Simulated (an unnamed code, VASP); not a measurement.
**Two plane-wave programs on N**

```
N
1.0
    -1.27053    1.27053    1.27053
     1.27053   -1.27053    1.27053
     1.27053    1.27053   -1.27053
N
1
Direct
  0.00000 0.00000 0.00000
```

Alike in both runs: task single point; functional PBE; k mesh 22 × 22 × 22; occupations gaussian, width 0.1 eV; no spin polarisation.

```csv
,VASP,unnamed code
version,VASP 6.6.1,unnamed code
potentials or method,"VASP PAW PBE potentials, release 64 (N)","scalar-relativistic, plane waves, PAW"
plane-wave cutoff (eV),600,420
valence electrons in the cell,5,5
```

VASP gave:

| Property | Result |
| --- | --- |
| gap on the k mesh at the Fermi level (eV) | none |
| pressure (GPa) | -18.9 |

Task: Estimate the unnamed code's values.

Result: gap on the k mesh at the Fermi level (eV): none; pressure (GPa): -18.4.

A gap of «none» marks a metal or a gap that the smearing closes.

Time and hardware:

|  | VASP | unnamed code |
| --- | --- | --- |
| wall time | not given | 3.5 s |
| run on | 1 core | 1 thread |
| processor | Intel Xeon Platinum 8559C (Emerald Rapids) | not recorded |
| launch command | `mpirun -np 1 vasp_std > vasp.out` | `dft run input.yaml --threads 1 --pin off --max-ram 1331MiB --backend cpu --events-out ev --progress --plain --runs-dir out` |

Each time is that of a single run on a shared host, so it is rough. A time includes anything else that the run computed. The unnamed code was a development build. These times show the scale of the cost.
